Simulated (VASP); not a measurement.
Wanted: the native input for a VASP 6.6.1 run.

| Property | Result |
| --- | --- |
| Task | single point |
| Functional | PBE |
| Potentials or basis | VASP PAW PBE potentials, release 64 (Ta_pv, S) |
| Cutoff | 400 eV |
| k mesh | 17 × 17 × 1 |
| Occupations | gaussian, width 0.02 eV |
| Spin | no spin polarisation |
| Dipole correction | no |
| Further INCAR settings | ALGO = Normal; EDIFF = 1e-06; NBANDS = 18; NELMDL = -8 |

The structure of TaS2 lies in POSCAR:

```
TaS2
1.0
    3.3385202152      0.0000000000      0.0000000000
   -1.6692601076      2.8912433174      0.0000000000
    0.0000000000      0.0000000000     18.0992923037
Ta S
1 2
Direct
    0.0000000000      0.0000000000      0.5005525078
    0.6666666700      0.3333333300      0.5856191600
    0.6666666700      0.3333333300      0.4143808400
```

These files were run (other wordings do the same):

INCAR

```
SYSTEM = TaS2
  PREC = Accurate
  ENCUT = 400
  EDIFF = 1E-6
  ISMEAR = 0
  SIGMA = 0.02
  LREAL = .False.
  LASPH = .True.
  NELM = 120
  ALGO = Normal
  ISIF = 2
  LWAVE = .False.
  LCHARG = .False.
  GGA = PE
  NBANDS = 18
  GGA_COMPAT = .False.
  NELMDL = -8
```

KPOINTS

```
regular mesh
0
Gamma
  17 17 1
  0 0 0
```

Potentials or basis: VASP PAW PBE potentials, release 64 (Ta_pv, S).

The run is started by

```console
$ cat potpaw_PBE.64/Ta_pv/POTCAR potpaw_PBE.64/S/POTCAR > POTCAR
$ mpirun -np 1 vasp_std > vasp.out
```

It gave:

The largest force is 0.374 eV/Å and the band gap on the k mesh is zero (an odd number of electrons rules out a gap without spin polarisation).

Caveat: there is no dipole correction, which matters where the two faces differ; spin-orbit coupling is left out, which moves the levels of the heavy elements; an odd number of electrons without spin polarisation forces a metal; a magnetic or distorted state may lie lower.

It took 2.9 min on 1 thread of Intel(R) Xeon(R) Processor (Emerald Rapids), on a shared host, peak memory 0.27 GiB.
